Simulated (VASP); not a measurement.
# SnS2 in VASP: a series of runs

SnS2 is run at these levels: PBE+D3(BJ); tasks: single point.

Everything below comes from runs of VASP 6.6.1. Logs are shortened: lines on timing, memory, paths and dates and some standing lists are left out, and cuts for length are marked.

**1. The cell of the first run**

The cell holds a slab with vacuum, 3 atoms: a = 3.738 Å, b = 3.738 Å, c = 31.916 Å, α = 90.00°, β = 90.00°, γ = 120.00°.

**2. Single point, PBE+D3(BJ)**

Contents of INCAR:

```
PREC     = Accurate       # precision mode
ENCUT    = 400            # plane-wave cutoff, eV
EDIFF    = 1E-6           # SCF threshold, eV
ISMEAR   = 0              # smearing method
SIGMA    = 0.02           # smearing width, eV
LREAL    = F              # projectors in reciprocal space
LASPH    = T              # aspherical terms in the spheres
NELM     = 120            # most SCF steps
ALGO     = Normal         # electronic algorithm
ISIF     = 2              # what is computed and relaxed
LWAVE    = F              # write WAVECAR
LCHARG   = F              # write CHGCAR
LDIPOL   = T            
IDIPOL   = 3            
DIPOL    = 0.5 0.5 0.500
GGA      = PE             # functional
IVDW     = 12             # dispersion correction
NBANDS   = 20             # bands
GGA_COMPAT= F            
NELMDL   = -8
```

Contents of KPOINTS:

```
Automatic mesh
0
Gamma
  9 9 1
```

Contents of POSCAR:

```
SnS2
1.0
    3.7380000000      0.0000000000      0.0000000000
   -1.8690000000      3.2372029593      0.0000000000
    0.0000000000      0.0000000000     31.9155374534
S Sn
2 1
Direct
    0.0000000000      0.0000000000      0.4510883440
    0.6666666667      0.3333333333      0.5489403700
    0.3333333333      0.6666666667      0.5000147224
```

Potentials or basis: VASP PAW PBE potentials, release 64 (S, Sn_d).

Command:

```sh
$ cat potpaw_PBE.64/S/POTCAR potpaw_PBE.64/Sn_d/POTCAR > POTCAR
$ mpirun -np 1 vasp_std > vasp.out
```

OUTCAR:

```text
PREC = Accurate
   ENCUT = 400
   EDIFF = 1E-6
   ISMEAR = 0
   LREAL = F
   LASPH = T
   NELM = 120
   ISIF = 2
   GGA = PE
   IVDW = 12
   NELMDL = -8
 IVDW          = 12

 ion  position               nearest neighbor table
   1  0.000  0.000  0.451-   3 2.66   3 2.66   3 2.66
   2  0.667  0.333  0.549-   3 2.66   3 2.66   3 2.66
   3  0.333  0.667  0.500-   2 2.66   2 2.66   2 2.66   1 2.66   1 2.66   1 2.66

  LATTYP: Found a hexagonal cell.
 ALAT       =     3.7380000000
 C/A-ratio  =     8.5381320100

  Lattice vectors:

 A1 = (   3.7380000000,   0.0000000000,   0.0000000000)
 A2 = (  -1.8690000000,   3.2372029593,   0.0000000000)
 A3 = (   0.0000000000,   0.0000000000,  31.9155374534)

Analysis of symmetry for initial positions (statically):
=====================================================================
 Subroutine PRICEL returns:
 Original cell was already a primitive cell.

 Routine SETGRP: Setting up the symmetry group for a
 hexagonal supercell.

 Subroutine GETGRP returns: Found 12 space group operations
 (whereof  6 operations were pure point group operations)
 out of a pool of 24 trial point group operations.

The static configuration has the point symmetry C_3v.
 The point group associated with its full space group is D_3d.

Analysis of symmetry for dynamics (positions and initial velocities):
=====================================================================
 Subroutine PRICEL returns:
 Original cell was already a primitive cell.

 Routine SETGRP: Setting up the symmetry group for a
 hexagonal supercell.

 Subroutine GETGRP returns: Found 12 space group operations
 (whereof  6 operations were pure point group operations)
 out of a pool of 24 trial point group operations.

The dynamic configuration has the point symmetry C_3v.
 The point group associated with its full space group is D_3d.

 Subroutine INISYM returns: Found 12 space group operations
 (whereof  6 operations are pure point group operations),
 and found     1 'primitive' translations

----------------------------------------------------------------------------------------

                                     Primitive cell

  volume of cell :     386.1992

  direct lattice vectors                    reciprocal lattice vectors
     3.738000000  0.000000000  0.000000000     0.267522739  0.154454326  0.000000000
    -1.869000000  3.237202959  0.000000000     0.000000000  0.308908651  0.000000000
     0.000000000  0.000000000 31.915537453     0.000000000  0.000000000  0.031332701

  length of vectors
     3.738000000  3.738000000 31.915537453     0.308908651  0.308908651  0.031332701

  position of ions in fractional coordinates (direct lattice)
     0.000000000  0.000000000  0.451088344
     0.666666667  0.333333333  0.548940370
     0.333333333  0.666666667  0.500014722

  ion indices of the primitive-cell ions
   primitive index   ion index
                 1           1
                 2           2
                 3           3

----------------------------------------------------------------------------------------

 KPOINTS: Automatic mesh

Automatic generation of k-mesh.
 Grid dimensions read from file:
 generate k-points for:    9    9    1

 Generating k-lattice:

  Cartesian coordinates                     Fractional coordinates (reciprocal lattice)
     0.029724749  0.017161592  0.000000000     0.111111111  0.000000000  0.000000000
     0.000000000  0.034323183  0.000000000     0.000000000  0.111111111  0.000000000
     0.000000000  0.000000000  0.031332701     0.000000000  0.000000000  1.000000000

  Length of vectors
     0.034323183  0.034323183  0.031332701

  Shift w.r.t. Gamma in fractional coordinates (k-lattice)
     0.000000000  0.000000000  0.000000000

 Subroutine IBZKPT returns following result:
 ===========================================

 Found     12 irreducible k-points:

 Following reciprocal coordinates:
            Coordinates               Weight
  0.000000  0.000000  0.000000      1.000000
  0.111111  0.000000  0.000000      6.000000
  0.222222  0.000000  0.000000      6.000000
  0.333333  0.000000  0.000000      6.000000
  0.444444  0.000000  0.000000      6.000000
  0.111111  0.111111  0.000000      6.000000
  0.222222  0.111111  0.000000     12.000000
  0.333333  0.111111  0.000000     12.000000
  0.444444  0.111111  0.000000      6.000000
  0.222222  0.222222  0.000000      6.000000
  0.333333  0.222222  0.000000     12.000000
  0.333333  0.333333  0.000000      2.000000
   k-points           NKPTS =     12   k-points in BZ     NKDIM =     12   number of bands    NBANDS=     20
   number of dos      NEDOS =    301   number of ions     NIONS =      3
   total plane-waves  NPLWV = 120960
   dimension x,y,z NGX =    24 NGY =   24 NGZ =  210
   dimension x,y,z NGXF=    48 NGYF=   48 NGZF=  420
   ions per type =               2   1
   NGX,Y,Z   is equivalent  to a cutoff of  10.67, 10.67, 10.94 a.u.
   NGXF,Y,Z  is equivalent  to a cutoff of  21.35, 21.35, 21.88 a.u.
 SYSTEM =  unknown system
   PREC   = accura    normal or accurate (medium, high low for compatibility)
   ISTART =      0    job   : 0-new  1-cont  2-samecut
   ICHARG =      2    charge: 1-file 2-atom 10-const
   ISPIN  =      1    spin polarized calculation?
   LNONCOLLINEAR =      F non collinear calculations
   LSORBIT =      F    spin-orbit coupling
   LASPH  =      T    aspherical Exc in radial PAW
   ENCUT  =  400.0 eV  29.40 Ry    5.42 a.u.   6.10  6.10 52.05*2*pi/ulx,y,z
   NELM   =    120;   NELMIN=  2; NELMDL= -8     # of ELM steps
   EDIFF  = 0.1E-05   stopping-criterion for ELM
   LREAL  =      F    real-space projection
   EDIFFG = 0.1E-04   stopping-criterion for IOM
   NSW    =      0    number of steps for IOM
   IBRION =     -1    ionic relax: 0-MD 1-quasi-New 2-CG
   NFREE  =      0    steps in history (QN), initial steepest desc. (CG)
   ISIF   =      2    stress and relaxation
   ISYM   =      2    0-nonsym 1-usesym 2-fastsym
   POTIM  = 0.5000    time-step for ionic-motion
   TEBEG  =    0.0;   TEEND  =   0.0 temperature during run
   PSTRESS=    0.0 pullay stress
   NELECT =      26.0000    total number of electrons
   NUPDOWN=      -1.0000    fix difference up-down
   EMIN   =  10.00;   EMAX   =-10.00  energy-range for DOS
   EFERMI =   0.00;   METHOD = LEGACY
   ISMEAR =     0;   SIGMA  =   0.02  broadening in eV -4-tet -1-fermi 0-gaus
   EFERMI_NEDOS =   21; number of points for ismear=-14 and -15
   IALGO  =     38    algorithm
   IMIX   =      4    mixing-type and parameters
     AMIX     =   0.40;   BMIX     =  1.00
     AMIX_MAG =   1.60;   BMIX_MAG =  1.00
  volume/ion in A,a.u.               =     128.73       868.73
  Fermi-wavevector in a.u.,A,eV,Ry     =   0.665981  1.258523  6.034610  0.443531
  Thomas-Fermi vector in A             =   1.740143
   LORBIT       =      0    0 simple, 1 ext, 2 COOP (PROOUT), +10 PAW based schemes
   GGA     = PE    functional components
   LHFCALC =     F    Hartree Fock is set to
   AEXX    =    0.0000 exact exchange contribution
   IVDW    =    12    specifies the selected vdW correction
   LEPSILON=     F    determine dielectric tensor
   LRPA    =     F    only Hartree local field effects (RPA)
 non-spin polarized calculation
 Gauss-broadening in eV      SIGMA  =   0.02
  energy-cutoff  :      400.00
  volume of cell :      386.20
 maximum number of plane-waves:      7086
   NGX = 13   NGY = 13   NGZ =105

 dipolmoment           0.000000      0.000000     -0.000000 electrons x Angstroem

 number of electron      26.0000014 magnetization

 dipolmoment           0.000000      0.000000      0.000158 electrons x Angstroem

 Free energy of the ion-electron system (eV)
  ---------------------------------------------------
  ext. energy  EPLUGINS =         0.00000000
  ---------------------------------------------------
  free energy    TOTEN  =       -13.11881051 eV

  energy without entropy =      -13.11881051  energy(sigma->0) =      -13.11881051

 E-fermi :  -4.6154     XC(G=0):  -2.0937

 val. band max:       -4.7240083080   @ k =   0.1111   0.0000   0.0000
 cond. band min:      -3.3924859194   @ k =   0.4444   0.0000   0.0000
 fundamental gap:      1.3315223886
 Fermi energy:        -4.6154102058

 k-point     1 :       0.0000    0.0000    0.0000
  band No.  band energies     occupation
      1     -25.5411      2.00000
      2     -25.5411      2.00000
      3     -25.5061      2.00000
      4     -25.4886      2.00000
      5     -25.4886      2.00000
      6     -17.6269      2.00000
[... 12 lines left out ...]
     19       1.6283      0.00000
     20       2.0602      0.00000

 k-point     2 :       0.1111    0.0000    0.0000
  band No.  band energies     occupation
      1     -25.5450      2.00000
      2     -25.5348      2.00000
      3     -25.5022      2.00000
      4     -25.4930      2.00000
      5     -25.4891      2.00000
      6     -17.5057      2.00000
[... 12 lines left out ...]
     19       1.9014      0.00000
     20       2.2522      0.00000

 k-point     3 :       0.2222    0.0000    0.0000
  band No.  band energies     occupation
      1     -25.5572      2.00000
      2     -25.5203      2.00000
      3     -25.5042      2.00000
      4     -25.4898      2.00000
      5     -25.4888      2.00000
      6     -17.1587      2.00000
[... 12 lines left out ...]
     19       2.4756      0.00000
     20       2.7702      0.00000

 k-point     4 :       0.3333    0.0000    0.0000
  band No.  band energies     occupation
      1     -25.5736      2.00000
      2     -25.5140      2.00000
      3     -25.5099      2.00000
      4     -25.4823      2.00000
      5     -25.4761      2.00000
      6     -16.6504      2.00000
[... 12 lines left out ...]
     19       2.9599      0.00000
     20       3.3351      0.00000

 k-point     5 :       0.4444    0.0000    0.0000
  band No.  band energies     occupation
      1     -25.5852      2.00000
      2     -25.5197      2.00000
      3     -25.5079      2.00000
      4     -25.4731      2.00000
      5     -25.4670      2.00000
      6     -16.1576      2.00000
[... 12 lines left out ...]
     19       4.0118      0.00000
     20       4.4109      0.00000

 k-point     6 :       0.1111    0.1111    0.0000
  band No.  band energies     occupation
      1     -25.5510      2.00000
      2     -25.5272      2.00000
      3     -25.4997      2.00000
      4     -25.4952      2.00000
      5     -25.4884      2.00000
      6     -17.2712      2.00000
[... 12 lines left out ...]
     19       2.2817      0.00000
     20       2.6135      0.00000

 k-point     7 :       0.2222    0.1111    0.0000
  band No.  band energies     occupation
      1     -25.5626      2.00000
      2     -25.5182      2.00000
      3     -25.5079      2.00000
      4     -25.4911      2.00000
      5     -25.4776      2.00000
      6     -16.8392      2.00000
[... 12 lines left out ...]
     19       2.8263      0.00000
     20       3.0291      0.00000

 k-point     8 :       0.3333    0.1111    0.0000
  band No.  band energies     occupation
      1     -25.5750      2.00000
      2     -25.5153      2.00000
      3     -25.5130      2.00000
      4     -25.4823      2.00000
      5     -25.4683      2.00000
      6     -16.3174      2.00000
[... 12 lines left out ...]
     19       3.5909      0.00000
     20       3.9681      0.00000

 k-point     9 :       0.4444    0.1111    0.0000
  band No.  band energies     occupation
      1     -25.5802      2.00000
      2     -25.5170      2.00000
      3     -25.5134      2.00000
      4     -25.4754      2.00000
      5     -25.4664      2.00000
      6     -15.9999      2.00000
[... 12 lines left out ...]
     19       4.6179      0.00000
     20       4.7362      0.00000

 k-point    10 :       0.2222    0.2222    0.0000
  band No.  band energies     occupation
      1     -25.5640      2.00000
      2     -25.5224      2.00000
      3     -25.5081      2.00000
      4     -25.4916      2.00000
      5     -25.4683      2.00000
      6     -16.3808      2.00000
[... 12 lines left out ...]
     19       3.2756      0.00000
     20       3.8008      0.00000

 k-point    11 :       0.3333    0.2222    0.0000
  band No.  band energies     occupation
      1     -25.5640      2.00000
      2     -25.5273      2.00000
      3     -25.5074      2.00000
      4     -25.4862      2.00000
      5     -25.4675      2.00000
      6     -15.9436      2.00000
[... 12 lines left out ...]
     19       4.2987      0.00000
     20       4.6311      0.00000

 k-point    12 :       0.3333    0.3333    0.0000
  band No.  band energies     occupation
      1     -25.5459      2.00000
      2     -25.5459      2.00000
      3     -25.4954      2.00000
      4     -25.4954      2.00000
      5     -25.4694      2.00000
      6     -15.6734      2.00000
[... 12 lines left out ...]
     19       4.4891      0.00000
     20       4.4903      0.00000

------------------------ aborting loop because EDIFF is reached ----------------------------------------

 vacuum level on the upper side and lower side of the slab       (xc-potential included)        -0.005        -0.007

 Edisp (eV)   -0.65528

 E8    (eV) :    -0.2874

  FORCE on cell =-STRESS in cart. coord.  units (eV):
  Direction    XX          YY          ZZ          XY          YZ          ZX
  --------------------------------------------------------------------------------------
  -------------------------------------------------------------------------------------
  Total      -2.35881    -2.35881    -3.04062     0.00000     0.00000     0.00000
  in kB      -9.78573    -9.78573   -12.61426     0.00000     0.00000     0.00000
  external pressure =      -10.73 kB  Pullay stress =        0.00 kB

 VOLUME and BASIS-vectors are now :
 -----------------------------------------------------------------------------
  energy-cutoff  :      400.00
  volume of cell :      386.20
      direct lattice vectors                 reciprocal lattice vectors
     3.738000000  0.000000000  0.000000000     0.267522739  0.154454326  0.000000000
    -1.869000000  3.237202959  0.000000000     0.000000000  0.308908651  0.000000000
     0.000000000  0.000000000 31.915537453     0.000000000  0.000000000  0.031332701

 POSITION                                       TOTAL-FORCE (eV/Angst)
 -----------------------------------------------------------------------------------
      0.00000      0.00000     14.39673        -0.000000     -0.000000      0.965277
      1.86900      1.07907     17.51973         0.000000      0.000000     -0.965277
     -0.00000      2.15814     15.95824        -0.000000      0.000000     -0.000000
 -----------------------------------------------------------------------------------
    total drift:                               -0.000000      0.000000      0.021727

  FREE ENERGIE OF THE ION-ELECTRON SYSTEM (eV)
  ---------------------------------------------------
  free  energy   TOTEN  =       -13.7740881344 eV

  energy  without entropy=      -13.7740881344  energy(sigma->0) =      -13.77408813

 vacuum level on the upper side and lower side of the slab         1.986         1.984
```

It took 66 s on 1 thread of Intel Xeon 6975P-C (Granite Rapids), shared host; peak memory 0.36 GiB.

Results:

```
Free energy                : -13.7741 eV
Largest force              : 0.965 eV/Å
Band gap on the k mesh     : 1.33 eV, indirect (least direct gap 1.59 eV)
Dispersion energy per atom : -0.218 eV
```

Forces in eV/Å, atoms in the order of the input:
```
S    0.000  0.000  0.965
S    0.000  0.000 -0.965
Sn   0.000  0.000  0.000
```

Caveat: spin-orbit coupling is left out, which moves the levels of the heavy elements.

[end of part 1 of 2]
